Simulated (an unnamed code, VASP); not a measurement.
**KTaO3 in VASP and in the unnamed code**

Contents of POSCAR:

```
KTaO3
1.0
    3.9883000000      0.0000000000      0.0000000000
    0.0000000000      3.9883000000      0.0000000000
    0.0000000000      0.0000000000      3.9883000000
Ta K O
1 1 3
Direct
    0.0000000000      0.0000000000      0.0000000000
    0.5000000000      0.5000000000      0.5000000000
    0.0000000000      0.0000000000      0.5000000000
    0.0000000000      0.5000000000      0.0000000000
    0.5000000000      0.0000000000      0.0000000000
```

The input INCAR.step1:

```
SYSTEM = KTaO3
PREC = Accurate
ENCUT = 520
ISMEAR = -1
SIGMA = 0.05
LREAL = .False.
LASPH = .True.
NELM = 80
NBANDS = 27
GGA = PE
ALGO = Normal
EDIFF = 1E-4
LWAVE = .True.
LCHARG = .False.
```

The input INCAR.step2:

```
SYSTEM = KTaO3
PREC = Accurate
ENCUT = 520
EDIFF = 1E-6
ISMEAR = -1
SIGMA = 0.05
LREAL = .False.
LASPH = .True.
NELM = 80
ALGO = Normal
ISIF = 2
LWAVE = .False.
LCHARG = .True.
METAGGA = R2SCAN
LMIXTAU = .True.
LELF = .True.
LVHAR = .True.
NBANDS = 27
ISTART = 1
```

The input KPOINTS:

```
Automatic mesh
0
Gamma
  7 7 7
  0 0 0
```

The input input.yaml:

```yaml
crystal:
  lattice:
    - [3.9883, 0.0, 0.0]
    - [0.0, 3.9883, 0.0]
    - [0.0, 0.0, 3.9883]
  atoms:
    - { symbol: Ta, position: [0.0, 0.0, 0.0] }
    - { symbol: K, position: [0.5, 0.5, 0.5] }
    - { symbol: O, position: [0.0, 0.0, 0.5] }
    - { symbol: O, position: [0.0, 0.5, 0.0] }
    - { symbol: O, position: [0.5, 0.0, 0.0] }
hamiltonian:
  xc: r2scan
  pseudopotentials: { kind: paw }
kpoints:
  mp_grid: { grid: [7, 7, 7] }
  band_path:
    path:
      - [[0.0, 0.0, 0.0], [0.0, 0.5, 0.0], [0.5, 0.5, 0.0], [0.0, 0.0, 0.0], [0.5, 0.5, 0.5], [0.0, 0.5, 0.0]]
      - [[0.5, 0.5, 0.0], [0.5, 0.5, 0.5]]
    npoints: 14
scf:
  occupations: { method: fermi_dirac, width: 0.05 }
  n_extra_bands: 12
output:
  forces: true
  stress: true
  eigenvalues: true
  fatbands: true
```

Alike in both runs: functional r2SCAN; k mesh 7 × 7 × 7; occupations fermi-dirac, width 0.05 eV; no spin polarisation.

|  | VASP | unnamed code |
| --- | --- | --- |
| version | VASP 6.6.1 | unnamed code |
| potentials or method | VASP PAW PBE potentials, release 64 (Ta_pv, K_sv, O) | unnamed-code PAW |
| plane-wave cutoff (eV) | 520 | 500 |
| valence electrons in the cell | 38 | 40 |
| task | single point | band structure |

The unnamed code gave:

* gap on the k mesh at the Fermi level (eV): 2.69
* least direct gap on the mesh (eV): 3.27
* pressure (GPa): 0.3

What did VASP give for the same quantities?

gap on the k mesh at the Fermi level (eV): 2.66; least direct gap on the mesh (eV): 3.25; pressure (GPa): 1.2.

VASP's potentials were made for PBE, not for r2SCAN. VASP's potentials hold 38 valence electrons a cell and the unnamed code's 40, so a difference there can come from the potentials and not from the codes.

Neither program's run includes spin-orbit coupling. Noted on the unnamed code's run: the k mesh misses the band edges, so the gap on the mesh is wider than the one along the path.

Run times:

- unnamed code: 8.6 s of wall time on 2 threads of an Arm Neoverse V1, started by `dft run input.yaml --threads 2 --pin off --max-ram 5632MiB --backend cpu --events-out ev --progress --plain --runs-dir out`.

Each time is that of a single run on a host shared with other jobs, which can slow it. A time includes anything else that the run computed. The unnamed code was a development build.
